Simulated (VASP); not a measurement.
A run of VASP 6.6.1:

File INCAR:

```
PREC = Accurate
ENCUT = 400
EDIFF = 1E-6
ISMEAR = 0
SIGMA = 0.04
LREAL = F
LASPH = T
NELM = 120
ALGO = Normal
ISIF = 2
LWAVE = F
LCHARG = F
LDIPOL = T
IDIPOL = 3
DIPOL = 0.5 0.5 0.390
GGA = PS
IVDW = 13
NBANDS = 20
GGA_COMPAT = F
NELMDL = -8
```

File KPOINTS:

```
Automatic mesh
0
Gamma
  12 12 1
```

File POSCAR:

```
Te2Mo
1.0
    3.4939529630      0.0000000000      0.0000000000
   -1.7469764815      3.0258520256      0.0000000000
    0.0000000000      0.0000000000     23.2200000000
Te Mo
2 1
Direct
    0.6666666667      0.3333333333      0.3125012923
    0.6666666667      0.3333333333      0.4673743204
    0.3333333333      0.6666666667      0.3899247893
```

Potentials or basis: VASP PAW PBE potentials, release 64 (Te, Mo_sv).

Command:

```bash
$ cat potpaw_PBE.64/Te/POTCAR potpaw_PBE.64/Mo_sv/POTCAR > POTCAR
$ mpirun -np 1 vasp_std > vasp.out
```

Hardware: 1 thread of Intel Xeon 8481C (shared host).

How long does it take, and how much memory?

Run time: 98 s on 1 thread of Intel Xeon 8481C, with other jobs on the host, peak memory 0.3 GiB. Counts: scf iterations 25, k points 19.
